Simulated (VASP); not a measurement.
## BaZnSiF: single point with r2SCAN

The system is BaZnSiF.

```
Ba F Zn Si
1.0
     4.22250    0.00137    0.00048
    -0.00027    4.41913   -0.06668
    -0.00026   -0.15182    9.14853
Ba F Zn Si
2 2 2 2
Direct
  0.74229 0.73166 0.33883
  0.24221 0.24815 0.67273
  0.24225 0.73746 0.51015
  0.74225 0.24235 0.50140
  0.24224 0.66902 0.00729
  0.74241 0.31079 0.00447
  0.24245 0.17223 0.13337
  0.74220 0.80758 0.87839
```

```yaml
Program: VASP 6.6.1
Task: single point
Functional: r2SCAN
Potentials_or_basis: VASP PAW PBE potentials, release 64 (Ba_sv, F_h, Zn, Si)
Cutoff: 910 eV
k_mesh: 5 × 5 × 2, shifted
Occupations: gaussian, width 0.0433 eV
Spin: no spin polarisation
```

```
Pressure               : 0.6 GPa
Largest force          : 0.121 eV/Å
Band gap on the k mesh : zero (bands 33 and 34 overlap by 1.92 eV)
```

Forces on the atoms (eV/Å):
```
Ba  -0.001 -0.014 -0.117
Ba   0.000  0.014  0.120
F   -0.002  0.000  0.020
F   -0.002  0.000 -0.018
Zn   0.004  0.005  0.007
Zn   0.003 -0.007 -0.010
Si  -0.001  0.013 -0.014
Si  -0.001 -0.012  0.012
```

Levels at points of the mesh, in eV from the Fermi level:
```csv
k point,band 31,band 32,band 33,band 34,band 35,band 36
"(0.50, 0.00, 0.00)",-1.18,-1.18,0.45,0.46,1.79,1.79
"(0.50, 0.00, 0.50)",-1.18,-1.18,0.51,0.51,1.89,1.89
```

It took 19 min on 1 thread of Intel(R) Xeon(R) 6975P-C (Granite Rapids), on a shared host, peak memory 0.74 GiB.

Caveat: the cutoff is under 1.25 times the usual one of these potentials, so pressure, stress and relaxed cells hold a basis-set (Pulay) error; the PAW data sets were made with another functional, which shifts forces and pressure a little; spin-orbit coupling is left out, which moves the levels of the heavy elements.
